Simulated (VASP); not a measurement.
# Al2Ru (I4/mmm) in VASP: single point with r2SCAN

Aim: the single point of Al2Ru with r2SCAN.

Everything below comes from runs of VASP 6.6.1. Logs are shortened: lines on timing, memory, paths and dates and some standing lists are left out, and cuts for length are marked.

### 1 The cell of the first run

It takes space group I4/mmm (No. 139, tetragonal). The conventional cell has a = 2.938 Å, b = 2.938 Å, c = 9.536 Å, α = 90.00°, β = 90.00°, γ = 90.00°. Al (site symmetry 4mm) has 5 Ru at 2.57 to 3.25 Å and 9 Al at 2.71 to 3.03 Å within 3.4 Å. Ru (site symmetry 4/mmm) has 10 Al at 2.57 to 3.25 Å and 4 Ru at 2.94 Å within 3.4 Å.

### 2 Single point, r2SCAN

Contents of POSCAR:

```
Al2Ru
1.0
   -1.4688727871      1.4688727871      4.7682201977
    1.4688727871     -1.4688727871      4.7682201977
    1.4688727871      1.4688727871     -4.7682201977
Al Ru
2 1
Direct
    0.6590940354      0.6590940354      0.0000000000
    0.3409059646      0.3409059646      0.0000000000
    0.0000000000      0.0000000000      0.0000000000
```

Contents of INCAR.step1:

```
PREC = Accurate
ENCUT = 520
ISMEAR = 0
SIGMA = 0.15
LREAL = False
LASPH = True
NELM = 100
NBANDS = 17
GGA = PE
ALGO = Normal
EDIFF = 1E-4
LWAVE = True
LCHARG = False
```

Contents of INCAR.step2:

```
PREC = Accurate
ENCUT = 520
EDIFF = 1E-7
ISMEAR = 0
SIGMA = 0.15
LREAL = False
LASPH = True
NELM = 100
ALGO = Normal
ISIF = 2
LWAVE = False
LCHARG = True
METAGGA = R2SCAN
LMIXTAU = True
LELF = True
LVHAR = True
NBANDS = 17
ISTART = 1
```

Contents of KPOINTS:

```
regular mesh
0
Gamma
  24 24 24
```

Potentials or basis: VASP PAW PBE potentials, release 64 (Al, Ru_pv).

Launch:

```bash
$ cat potpaw_PBE.64/Al/POTCAR potpaw_PBE.64/Ru_pv/POTCAR > POTCAR
$ cp INCAR.step1 INCAR
$ mpirun -np 1 vasp_std > vasp.out
$ cp INCAR.step2 INCAR
$ mpirun -np 1 vasp_std > vasp.out
```

OUTCAR:

```text
PREC = Accurate
   ENCUT = 520
   EDIFF = 1E-7
   ISMEAR = 0
   LREAL = False
   LASPH = True
   NELM = 100
   ISIF = 2
   METAGGA = R2SCAN
   ISTART = 1

 ion  position               nearest neighbor table
   1  0.659  0.659  0.000-   3 2.57   3 2.57   3 2.57   3 2.57   2 2.71   2 2.71   2 2.71   2 2.71
                             2 3.03   3 3.25
   2  0.341  0.341  0.000-   3 2.57   3 2.57   3 2.57   3 2.57   1 2.71   1 2.71   1 2.71   1 2.71
                             1 3.03   3 3.25
   3  0.000  0.000  0.000-   1 2.57   1 2.57   1 2.57   2 2.57   2 2.57   2 2.57   1 2.57   2 2.57
                             1 3.25   2 3.25

  LATTYP: Found a body centered tetragonal cell.
 ALAT       =     2.9377455742
 C/A-ratio  =     3.2461764147

  Lattice vectors:

 A1 = (  -1.4688727871,   1.4688727871,   4.7682201977)
 A2 = (   1.4688727871,  -1.4688727871,   4.7682201977)
 A3 = (   1.4688727871,   1.4688727871,  -4.7682201977)

Analysis of symmetry for initial positions (statically):
=====================================================================
 Subroutine PRICEL returns:
 Original cell was already a primitive cell.

 Routine SETGRP: Setting up the symmetry group for a
 body centered tetragonal supercell.

 Subroutine GETGRP returns: Found 16 space group operations
 (whereof 16 operations were pure point group operations)
 out of a pool of 16 trial point group operations.

The static configuration has the point symmetry D_4h.

Analysis of symmetry for dynamics (positions and initial velocities):
=====================================================================
 Subroutine PRICEL returns:
 Original cell was already a primitive cell.

 Routine SETGRP: Setting up the symmetry group for a
 body centered tetragonal supercell.

 Subroutine GETGRP returns: Found 16 space group operations
 (whereof 16 operations were pure point group operations)
 out of a pool of 16 trial point group operations.

The dynamic configuration has the point symmetry D_4h.

 Subroutine INISYM returns: Found 16 space group operations
 (whereof 16 operations are pure point group operations),
 and found     1 'primitive' translations

----------------------------------------------------------------------------------------

                                     Primitive cell

  volume of cell :      41.1514

  direct lattice vectors                    reciprocal lattice vectors
    -1.468872787  1.468872787  4.768220198     0.000000000  0.340397075  0.104860929
     1.468872787 -1.468872787  4.768220198     0.340397075  0.000000000  0.104860929
     1.468872787  1.468872787 -4.768220198     0.340397075  0.340397075  0.000000000

  length of vectors
     5.201067043  5.201067043  5.201067043     0.356182514  0.356182514  0.481394160

  position of ions in fractional coordinates (direct lattice)
     0.659094035  0.659094035  0.000000000
     0.340905965  0.340905965  0.000000000
     0.000000000  0.000000000  0.000000000

  ion indices of the primitive-cell ions
   primitive index   ion index
                 1           1
                 2           2
                 3           3

----------------------------------------------------------------------------------------

 KPOINTS: regular mesh

Automatic generation of k-mesh.
 Grid dimensions read from file:
 generate k-points for:   24   24   24

 Generating k-lattice:

  Cartesian coordinates                     Fractional coordinates (reciprocal lattice)
     0.000000000  0.014183211  0.004369205     0.041666667  0.000000000 -0.000000000
     0.014183211  0.000000000  0.004369205     0.000000000  0.041666667 -0.000000000
     0.014183211  0.014183211  0.000000000     0.000000000  0.000000000  0.041666667

  Length of vectors
     0.014840938  0.014840938  0.020058090

  Shift w.r.t. Gamma in fractional coordinates (k-lattice)
     0.000000000  0.000000000  0.000000000

 Subroutine IBZKPT returns following result:
 ===========================================

 Found   1063 irreducible k-points:

 Following reciprocal coordinates:
            Coordinates               Weight
  0.000000  0.000000  0.000000      1.000000
  0.041667  0.000000 -0.000000      8.000000
  0.083333  0.000000  0.000000      8.000000
  0.125000  0.000000 -0.000000      8.000000
  0.166667  0.000000 -0.000000      8.000000
  0.208333  0.000000  0.000000      8.000000
[... 16 lines left out ...]
  0.416667  0.041667 -0.000000     16.000000
  0.458333  0.041667  0.000000     16.000000
 [... further k-points ...]
   k-points           NKPTS =   1063   k-points in BZ     NKDIM =   1063   number of bands    NBANDS=     17
   number of dos      NEDOS =    301   number of ions     NIONS =      3
   total plane-waves  NPLWV =  64000
   dimension x,y,z NGX =    40 NGY =   40 NGZ =   40
   dimension x,y,z NGXF=    80 NGYF=   80 NGZF=   80
   ions per type =               2   1
   NGX,Y,Z   is equivalent  to a cutoff of  12.79, 12.79, 12.79 a.u.
   NGXF,Y,Z  is equivalent  to a cutoff of  25.57, 25.57, 25.57 a.u.
 SYSTEM =  unknown system
   PREC   = accura    normal or accurate (medium, high low for compatibility)
   ISTART =      1    job   : 0-new  1-cont  2-samecut
   ICHARG =      0    charge: 1-file 2-atom 10-const
   ISPIN  =      1    spin polarized calculation?
   LNONCOLLINEAR =      F non collinear calculations
   LSORBIT =      F    spin-orbit coupling
   LASPH  =      T    aspherical Exc in radial PAW
   ENCUT  =  520.0 eV  38.22 Ry    6.18 a.u.   9.67  9.67  9.67*2*pi/ulx,y,z
   NELM   =    100;   NELMIN=  2; NELMDL=  0     # of ELM steps
   EDIFF  = 0.1E-06   stopping-criterion for ELM
   LREAL  =      F    real-space projection
   EDIFFG = 0.1E-05   stopping-criterion for IOM
   NSW    =      0    number of steps for IOM
   IBRION =     -1    ionic relax: 0-MD 1-quasi-New 2-CG
   NFREE  =      0    steps in history (QN), initial steepest desc. (CG)
   ISIF   =      2    stress and relaxation
   ISYM   =      2    0-nonsym 1-usesym 2-fastsym
   POTIM  = 0.5000    time-step for ionic-motion
   TEBEG  =    0.0;   TEEND  =   0.0 temperature during run
   PSTRESS=    0.0 pullay stress
   NELECT =      20.0000    total number of electrons
   NUPDOWN=      -1.0000    fix difference up-down
   EMIN   =  10.00;   EMAX   =-10.00  energy-range for DOS
   EFERMI =   0.00;   METHOD = LEGACY
   ISMEAR =     0;   SIGMA  =   0.15  broadening in eV -4-tet -1-fermi 0-gaus
   EFERMI_NEDOS =   21; number of points for ismear=-14 and -15
   IALGO  =     38    algorithm
   IMIX   =      4    mixing-type and parameters
     AMIX     =   0.40;   BMIX     =  1.00
     AMIX_MAG =   1.60;   BMIX_MAG =  1.00
  volume/ion in A,a.u.               =      13.72        92.57
  Fermi-wavevector in a.u.,A,eV,Ry     =   1.287133  2.432328 22.540911  1.656710
  Thomas-Fermi vector in A             =   2.419165
   LORBIT       =      0    0 simple, 1 ext, 2 COOP (PROOUT), +10 PAW based schemes
   METAGGA = R2SCAN    functional components
   LHFCALC =     F    Hartree Fock is set to
   AEXX    =    0.0000 exact exchange contribution
   IVDW    =     0    specifies the selected vdW correction
   LEPSILON=     F    determine dielectric tensor
   LRPA    =     F    only Hartree local field effects (RPA)
 non-spin polarized calculation
 Gauss-broadening in eV      SIGMA  =   0.15
  energy-cutoff  :      520.00
  volume of cell :       41.15
 maximum number of plane-waves:      1153
   NGX = 19   NGY = 19   NGZ = 19

 number of electron      20.0000001 magnetization

 Free energy of the ion-electron system (eV)
  ---------------------------------------------------
  ext. energy  EPLUGINS =         0.00000000
  ---------------------------------------------------
  free energy    TOTEN  =       -40.62137449 eV

  energy without entropy =      -40.61936484  energy(sigma->0) =      -40.62036966

 E-fermi :  10.7250     XC(G=0): -12.8447

 val. band max:       10.6965055481   @ k =   0.5000   0.5000  -0.0000
 cond. band min:      10.7760939075   @ k =   0.3333   0.1667   0.1667
 fundamental gap:      0.0795883594
 Fermi energy:        10.7250004710

 k-point     1 :       0.0000    0.0000    0.0000
  band No.  band energies     occupation
      1     -33.2138      2.00000
      2     -32.9448      2.00000
      3     -32.9448      2.00000
      4      -1.0922      2.00000
      5       4.5206      2.00000
      6       6.4203      2.00000
[... 9 lines left out ...]
     16      18.8750      0.00000
     17      19.9032      0.00000

 k-point     2 :       0.0417    0.0000   -0.0000
  band No.  band energies     occupation
      1     -33.2132      2.00000
      2     -32.9495      2.00000
      3     -32.9444      2.00000
      4      -1.0555      2.00000
      5       4.5383      2.00000
      6       6.4138      2.00000
[... 9 lines left out ...]
     16      18.9784      0.00000
     17      20.1972      0.00000

 k-point     3 :       0.0833    0.0000    0.0000
  band No.  band energies     occupation
      1     -33.2117      2.00000
      2     -32.9634      2.00000
      3     -32.9432      2.00000
      4      -0.9458      2.00000
      5       4.5893      2.00000
      6       6.3964      2.00000
[... 9 lines left out ...]
     16      19.2649      0.00000
     17      20.9117      0.00000

 k-point     4 :       0.1250    0.0000   -0.0000
  band No.  band energies     occupation
      1     -33.2093      2.00000
      2     -32.9852      2.00000
      3     -32.9413      2.00000
      4      -0.7643      2.00000
      5       4.6665      2.00000
      6       6.3742      2.00000
[... 9 lines left out ...]
     16      19.6918      0.00000
     17      20.5947      0.00000
[... 343 lines left out ...]
      1     -33.1874      2.00000
      2     -33.1767      2.00000
      3     -32.9286      2.00000
      4       1.7233      2.00000
      5       4.9022      2.00000
      6       5.9125      2.00000
[... 9 lines left out ...]
     16      20.4612      0.00000
     17      20.6542      0.00000

 k-point    23 :       0.4167    0.0417   -0.0000
  band No.  band energies     occupation
      1     -33.1980      2.00000
      2     -33.1849      2.00000
      3     -32.9266      2.00000
      4       2.2860      2.00000
      5       4.6970      2.00000
      6       5.6045      2.00000
[... 9 lines left out ...]
     16      20.4577      0.00000
     17      20.5177      0.00000

 k-point    24 :       0.4583    0.0417    0.0000
  band No.  band energies     occupation
      1     -33.2113      2.00000
      2     -33.1834      2.00000
      3     -32.9254      2.00000
      4       2.8378      2.00000
      5       4.2651      2.00000
      6       5.5030      2.00000
[... 9 lines left out ...]
     16      20.1257      0.00000
     17      20.7603      0.00000

 [... further k-points ...]

------------------------ aborting loop because EDIFF is reached ----------------------------------------

  FORCE on cell =-STRESS in cart. coord.  units (eV):
  Direction    XX          YY          ZZ          XY          YZ          ZX
  --------------------------------------------------------------------------------------
  -------------------------------------------------------------------------------------
  Total        3.3029350      3.3029350     -4.7900941      0.0000000     -0.0000000      0.0000000
  in kB      128.5955499    128.5955499   -186.4961896      0.0000000     -0.0000000      0.0000000
  external PRESSURE =      23.5649701 kB  Pullay stress =       0.0000000 kB

 VOLUME and BASIS-vectors are now :
 -----------------------------------------------------------------------------
  energy-cutoff  :      520.00
  volume of cell :       41.15
      direct lattice vectors                 reciprocal lattice vectors
    -1.468872787  1.468872787  4.768220198     0.000000000  0.340397075  0.104860929
     1.468872787 -1.468872787  4.768220198     0.340397075  0.000000000  0.104860929
     1.468872787  1.468872787 -4.768220198     0.340397075  0.340397075  0.000000000

 POSITION                                       TOTAL-FORCE (eV/Angst)
 -----------------------------------------------------------------------------------
      0.00000      0.00000      6.28541        -0.000000     -0.000000     -1.279961
      0.00000      0.00000      3.25103         0.000000      0.000000      1.279961
      0.00000      0.00000      0.00000         0.000000      0.000000     -0.000000
 -----------------------------------------------------------------------------------
    total drift:                                0.000000     -0.000000      0.000000

  FREE ENERGIE OF THE ION-ELECTRON SYSTEM (eV)
  ---------------------------------------------------
  free  energy   TOTEN  =       -40.6213744882 eV

  energy  without entropy=      -40.6193648411  energy(sigma->0) =      -40.62036966
```

Run time: 2.7 h. Hardware: 1 thread of Oxide Virtual Turin-like, shared host; peak memory 0.81 GiB.

Results:

```yaml
Free_energy: -40.6214 eV
Pressure: 2.4 GPa
Largest_force: 1.280 eV/Å
Band_gap_on_the_k_mesh: zero (filled and empty bands touch)
```

Forces on the atoms (eV/Å):
```
Al   0.000  0.000 -1.280
Al   0.000  0.000  1.280
Ru   0.000  0.000  0.000
```

Stress tensor (GPa, compression positive):
```
 12.86   0.00   0.00
  0.00  12.86   0.00
  0.00   0.00 -18.65
```

Caveat: the stress differs along the axes, from -19 to 13 GPa; the PAW data sets were made with another functional, which shifts forces and pressure a little.

The gap in the log of VASP goes by the Fermi energy; the results here count the filled bands.